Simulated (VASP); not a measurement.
# NbW2 (P4_2/mnm) in VASP: a series of runs

The runs below take NbW2 through single point, with PBE.

All numbers are computed with VASP 6.6.1; they aren't measurements. Logs are shortened: lines on timing, memory, paths and dates and some standing lists are left out, and cuts for length are marked.

## (1) The cell of the first run

It takes space group P4_2/mnm (No. 136, tetragonal). The conventional cell has a = 5.407 Å, b = 5.407 Å, c = 3.483 Å, α = 90.00°, β = 90.00°, γ = 90.00°. Within 3.0 Å of Nb (site symmetry mmm) lie 6 W at 2.29 to 2.34 Å. W (site symmetry m2m) has 3 Nb at 2.29 to 2.34 Å and 1 W at 2.97 Å within 3.0 Å.

## (2) Single point, PBE

Contents of INCAR:

```
SYSTEM = NbW2
PREC = Accurate
ENCUT = 520
EDIFF = 1E-6
ISMEAR = 0
SIGMA = 0.1
LREAL = .False.
LASPH = .True.
NELM = 100
ALGO = Fast
ISIF = 2
LWAVE = .False.
LCHARG = .False.
GGA = PE
NBANDS = 50
```

Contents of KPOINTS:

```
regular mesh
0
Gamma
  4 4 6
  0 0 0
```

Contents of POSCAR:

```
NbW2
1.0
    5.4070094335      0.0000000000      0.0000000000
    0.0000000000      5.4070094335      0.0000000000
    0.0000000000      0.0000000000      3.4826601902
Nb W
2 4
Direct
    0.0000000000      0.0000000000      0.0000000000
    0.5000000000      0.5000000000      0.5000000000
    0.3060000000      0.3060000000      0.0000000000
    0.1940000000      0.8060000000      0.5000000000
    0.6940000000      0.6940000000      0.0000000000
    0.8060000000      0.1940000000      0.5000000000
```

Potentials or basis: VASP PAW PBE potentials, release 64 (Nb_sv, W_sv).

Command:

```bash
$ cat potpaw_PBE.64/Nb_sv/POTCAR potpaw_PBE.64/W_sv/POTCAR > POTCAR
$ mpirun -np 1 vasp_std > vasp.out
```

OUTCAR:

```text
SYSTEM = NbW2
   PREC = Accurate
   ENCUT = 520
   EDIFF = 1E-6
   ISMEAR = 0
   LREAL = .False.
   LASPH = .True.
   NELM = 100
   ISIF = 2
   GGA = PE

 ion  position               nearest neighbor table
   1  0.000  0.000  0.000-   4 2.29   6 2.29   4 2.29   6 2.29   5 2.34   3 2.34
   2  0.500  0.500  0.500-   3 2.29   5 2.29   3 2.29   5 2.29   4 2.34   6 2.34
   3  0.306  0.306  0.000-   2 2.29   2 2.29   1 2.34   5 2.97   6 3.27   4 3.27   4 3.27   6 3.27
                             4 3.27   4 3.27   6 3.27   6 3.27
   4  0.194  0.806  0.500-   1 2.29   1 2.29   2 2.34   6 2.97   3 3.27   5 3.27   3 3.27   5 3.27
                             3 3.27   3 3.27   5 3.27   5 3.27
   5  0.694  0.694  0.000-   2 2.29   2 2.29   1 2.34   3 2.97   6 3.27   4 3.27   4 3.27   6 3.27
                             6 3.27   6 3.27   4 3.27   4 3.27
   6  0.806  0.194  0.500-   1 2.29   1 2.29   2 2.34   4 2.97   5 3.27   3 3.27   3 3.27   5 3.27
                             5 3.27   5 3.27   3 3.27   3 3.27

  LATTYP: Found a simple tetragonal cell.
 ALAT       =     5.4070094335
 C/A-ratio  =     0.6441010013

  Lattice vectors:

 A1 = (   5.4070094335,   0.0000000000,   0.0000000000)
 A2 = (   0.0000000000,   5.4070094335,   0.0000000000)
 A3 = (   0.0000000000,   0.0000000000,   3.4826601902)

Analysis of symmetry for initial positions (statically):
=====================================================================
 Subroutine PRICEL returns:
 Original cell was already a primitive cell.

 Routine SETGRP: Setting up the symmetry group for a
 simple tetragonal supercell.

 Subroutine GETGRP returns: Found 16 space group operations
 (whereof  8 operations were pure point group operations)
 out of a pool of 16 trial point group operations.

The static configuration has the point symmetry D_2h.
 The point group associated with its full space group is D_4h.

Analysis of symmetry for dynamics (positions and initial velocities):
=====================================================================
 Subroutine PRICEL returns:
 Original cell was already a primitive cell.

 Routine SETGRP: Setting up the symmetry group for a
 simple tetragonal supercell.

 Subroutine GETGRP returns: Found 16 space group operations
 (whereof  8 operations were pure point group operations)
 out of a pool of 16 trial point group operations.

The dynamic configuration has the point symmetry D_2h.
 The point group associated with its full space group is D_4h.

 Subroutine INISYM returns: Found 16 space group operations
 (whereof  8 operations are pure point group operations),
 and found     1 'primitive' translations

----------------------------------------------------------------------------------------

                                     Primitive cell

  volume of cell :     101.8182

  direct lattice vectors                    reciprocal lattice vectors
     5.407009433  0.000000000  0.000000000     0.184945118  0.000000000  0.000000000
     0.000000000  5.407009433  0.000000000     0.000000000  0.184945118  0.000000000
     0.000000000  0.000000000  3.482660190     0.000000000  0.000000000  0.287136828

  length of vectors
     5.407009433  5.407009433  3.482660190     0.184945118  0.184945118  0.287136828

  position of ions in fractional coordinates (direct lattice)
     0.000000000  0.000000000  0.000000000
     0.500000000  0.500000000  0.500000000
     0.306000000  0.306000000  0.000000000
     0.194000000  0.806000000  0.500000000
     0.694000000  0.694000000  0.000000000
     0.806000000  0.194000000  0.500000000

  ion indices of the primitive-cell ions
   primitive index   ion index
                 1           1
                 2           2
                 3           3
                 4           4
                 5           5
                 6           6

----------------------------------------------------------------------------------------

 KPOINTS: regular mesh

Automatic generation of k-mesh.
 Grid dimensions read from file:
 generate k-points for:    4    4    6

 Generating k-lattice:

  Cartesian coordinates                     Fractional coordinates (reciprocal lattice)
     0.046236280  0.000000000  0.000000000     0.250000000  0.000000000  0.000000000
     0.000000000  0.046236280  0.000000000     0.000000000  0.250000000  0.000000000
     0.000000000  0.000000000  0.047856138     0.000000000  0.000000000  0.166666667

  Length of vectors
     0.046236280  0.046236280  0.047856138

  Shift w.r.t. Gamma in fractional coordinates (k-lattice)
     0.000000000  0.000000000  0.000000000

 Subroutine IBZKPT returns following result:
 ===========================================

 Found     24 irreducible k-points:

 Following reciprocal coordinates:
            Coordinates               Weight
  0.000000  0.000000  0.000000      1.000000
  0.250000  0.000000  0.000000      4.000000
  0.500000  0.000000  0.000000      2.000000
  0.250000  0.250000  0.000000      4.000000
  0.500000  0.250000  0.000000      4.000000
  0.500000  0.500000  0.000000      1.000000
[... 16 lines left out ...]
  0.500000  0.250000  0.500000      4.000000
  0.500000  0.500000  0.500000      1.000000
   k-points           NKPTS =     24   k-points in BZ     NKDIM =     24   number of bands    NBANDS=     50
   number of dos      NEDOS =    301   number of ions     NIONS =      6
   total plane-waves  NPLWV =  44800
   dimension x,y,z NGX =    40 NGY =   40 NGZ =   28
   dimension x,y,z NGXF=    80 NGYF=   80 NGZF=   56
   ions per type =               2   4
   NGX,Y,Z   is equivalent  to a cutoff of  12.30, 12.30, 13.37 a.u.
   NGXF,Y,Z  is equivalent  to a cutoff of  24.60, 24.60, 26.73 a.u.
 SYSTEM =  NbW2
   PREC   = accura    normal or accurate (medium, high low for compatibility)
   ISTART =      0    job   : 0-new  1-cont  2-samecut
   ICHARG =      2    charge: 1-file 2-atom 10-const
   ISPIN  =      1    spin polarized calculation?
   LNONCOLLINEAR =      F non collinear calculations
   LSORBIT =      F    spin-orbit coupling
   LASPH  =      T    aspherical Exc in radial PAW
   ENCUT  =  520.0 eV  38.22 Ry    6.18 a.u.  10.05 10.05  6.48*2*pi/ulx,y,z
   NELM   =    100;   NELMIN=  2; NELMDL= -5     # of ELM steps
   EDIFF  = 0.1E-05   stopping-criterion for ELM
   LREAL  =      F    real-space projection
   EDIFFG = 0.1E-04   stopping-criterion for IOM
   NSW    =      0    number of steps for IOM
   IBRION =     -1    ionic relax: 0-MD 1-quasi-New 2-CG
   NFREE  =      0    steps in history (QN), initial steepest desc. (CG)
   ISIF   =      2    stress and relaxation
   ISYM   =      2    0-nonsym 1-usesym 2-fastsym
   POTIM  = 0.5000    time-step for ionic-motion
   TEBEG  =    0.0;   TEEND  =   0.0 temperature during run
   PSTRESS=    0.0 pullay stress
   NELECT =      82.0000    total number of electrons
   NUPDOWN=      -1.0000    fix difference up-down
   EMIN   =  10.00;   EMAX   =-10.00  energy-range for DOS
   EFERMI =   0.00;   METHOD = LEGACY
   ISMEAR =     0;   SIGMA  =   0.10  broadening in eV -4-tet -1-fermi 0-gaus
   EFERMI_NEDOS =   21; number of points for ismear=-14 and -15
   IALGO  =     68    algorithm
   IMIX   =      4    mixing-type and parameters
     AMIX     =   0.40;   BMIX     =  1.00
     AMIX_MAG =   1.60;   BMIX_MAG =  1.00
  volume/ion in A,a.u.               =      16.97       114.52
  Fermi-wavevector in a.u.,A,eV,Ry     =   1.523132  2.878303 31.564596  2.319932
  Thomas-Fermi vector in A             =   2.631617
   LORBIT       =      0    0 simple, 1 ext, 2 COOP (PROOUT), +10 PAW based schemes
   GGA     = PE    functional components
   LHFCALC =     F    Hartree Fock is set to
   AEXX    =    0.0000 exact exchange contribution
   IVDW    =     0    specifies the selected vdW correction
   LEPSILON=     F    determine dielectric tensor
   LRPA    =     F    only Hartree local field effects (RPA)
 non-spin polarized calculation
 RMM-DIIS sequential band-by-band and
 Gauss-broadening in eV      SIGMA  =   0.10
  energy-cutoff  :      520.00
  volume of cell :      101.82
 maximum number of plane-waves:      2780
   NGX = 21   NGY = 21   NGZ = 13

 number of electron      82.0000003 magnetization

 Free energy of the ion-electron system (eV)
  ---------------------------------------------------
  ext. energy  EPLUGINS =         0.00000000
  ---------------------------------------------------
  free energy    TOTEN  =       -53.14361910 eV

  energy without entropy =      -53.11654123  energy(sigma->0) =      -53.13008017

 E-fermi :  10.8037     XC(G=0): -12.7858

 val. band max:       10.7986611685   @ k =   0.5000   0.0000   0.3333
 cond. band min:      10.8638871546   @ k =   0.5000   0.0000   0.0000
 fundamental gap:      0.0652259861
 Fermi energy:        10.8036837290

 k-point     1 :       0.0000    0.0000    0.0000
  band No.  band energies     occupation
      1     -63.2527      2.00000
      2     -63.2205      2.00000
      3     -63.2204      2.00000
      4     -63.2204      2.00000
      5     -43.3036      2.00000
      6     -43.2047      2.00000
[... 42 lines left out ...]
     49      14.1521      0.00000
     50      14.4356      0.00000

 k-point     2 :       0.2500    0.0000    0.0000
  band No.  band energies     occupation
      1     -63.2491      2.00000
      2     -63.2289      2.00000
      3     -63.2193      2.00000
      4     -63.2167      2.00000
      5     -43.2892      2.00000
      6     -43.2193      2.00000
[... 42 lines left out ...]
     49      13.9669      0.00000
     50      14.6846      0.00000

 k-point     3 :       0.5000    0.0000    0.0000
  band No.  band energies     occupation
      1     -63.2398      2.00000
      2     -63.2398      2.00000
      3     -63.2172      2.00000
      4     -63.2172      2.00000
      5     -43.2543      2.00000
      6     -43.2543      2.00000
[... 1102 lines left out ...]
     49      13.7849      0.00000
     50      14.0171      0.00000

 k-point    24 :       0.5000    0.5000    0.5000
  band No.  band energies     occupation
      1     -63.2314      2.00000
      2     -63.2314      2.00000
      3     -63.2159      2.00000
      4     -63.2159      2.00000
      5     -43.2778      2.00000
      6     -43.2778      2.00000
[... 42 lines left out ...]
     49      13.5771      0.00000
     50      14.0191      0.00000

------------------------ aborting loop because EDIFF is reached ----------------------------------------

  FORCE on cell =-STRESS in cart. coord.  units (eV):
  Direction    XX          YY          ZZ          XY          YZ          ZX
  --------------------------------------------------------------------------------------
  -------------------------------------------------------------------------------------
  Total       33.6343388     33.6343388     47.6317402      0.0000000      0.0000000      0.0000000
  in kB      529.2588403    529.2588403    749.5173228      0.0000000      0.0000000      0.0000000
  external PRESSURE =     602.6783345 kB  Pullay stress =       0.0000000 kB

 VOLUME and BASIS-vectors are now :
 -----------------------------------------------------------------------------
  energy-cutoff  :      520.00
  volume of cell :      101.82
      direct lattice vectors                 reciprocal lattice vectors
     5.407009433  0.000000000  0.000000000     0.184945118  0.000000000  0.000000000
     0.000000000  5.407009433  0.000000000     0.000000000  0.184945118  0.000000000
     0.000000000  0.000000000  3.482660190     0.000000000  0.000000000  0.287136828

 POSITION                                       TOTAL-FORCE (eV/Angst)
 -----------------------------------------------------------------------------------
      0.00000      0.00000      0.00000        -0.000000      0.000000      0.000000
      2.70350      2.70350      1.74133        -0.000000      0.000000      0.000000
      1.65454      1.65454      0.00000        -2.041272     -2.041272      0.000000
      1.04896      4.35805      1.74133         2.041272     -2.041272      0.000000
      3.75246      3.75246      0.00000         2.041272      2.041272      0.000000
      4.35805      1.04896      1.74133        -2.041272      2.041272      0.000000
 -----------------------------------------------------------------------------------
    total drift:                                0.000000      0.000000     -0.000000

  FREE ENERGIE OF THE ION-ELECTRON SYSTEM (eV)
  ---------------------------------------------------
  free  energy   TOTEN  =       -53.1436191017 eV

  energy  without entropy=      -53.1165412302  energy(sigma->0) =      -53.13008017
```

It took 3 min on 1 thread of AMD EPYC 9R45 (Zen 5), shared host; peak memory 0.23 GiB.

What came out:

| Quantity | Value |
| --- | --- |
| Free energy | -53.1436 eV |
| Pressure | 60.3 GPa |
| Largest force | 2.887 eV/Å |
| Band gap on the k mesh | zero (bands 41 and 42 overlap by 1.77 eV) |

Forces in eV/Å, atoms in the order of the input:
```
Nb   0.000  0.000  0.000
Nb   0.000  0.000  0.000
W   -2.041 -2.041  0.000
W    2.041 -2.041  0.000
W    2.041  2.041  0.000
W   -2.041  2.041  0.000
```

Stress tensor (GPa, compression positive):
```
52.93  0.00  0.00
 0.00 52.93  0.00
 0.00  0.00 74.95
```

Levels at points of the mesh, in eV from the Fermi level:
```tsv
k point	band 39	band 40	band 41	band 42	band 43	band 44
(0.00, 0.00, 0.00)	-0.51	0.10	0.10	0.33	0.81	0.81
(0.50, 0.00, 0.00)	-0.71	-0.71	-0.10	-0.10	0.06	0.06
(0.50, 0.50, 0.00)	-0.82	-0.82	-0.41	-0.41	0.27	0.27
(0.00, 0.00, 0.50)	0.53	0.53	0.61	0.61	1.14	1.14
(0.50, 0.00, 0.50)	-1.34	-1.34	-0.23	-0.23	-0.17	-0.17
(0.50, 0.50, 0.50)	-0.35	-0.35	0.57	0.58	1.46	1.46
```

Caveat: the stress differs along the axes, from 53 to 75 GPa; spin-orbit coupling is left out, which moves the levels of the heavy elements; forces of over 1 eV/Å act on the atoms, so gaps and moduli don't describe the material at rest.

(Continued in part 2 of 2.)

The gap in the log of VASP goes by the Fermi energy; the results here count the filled bands.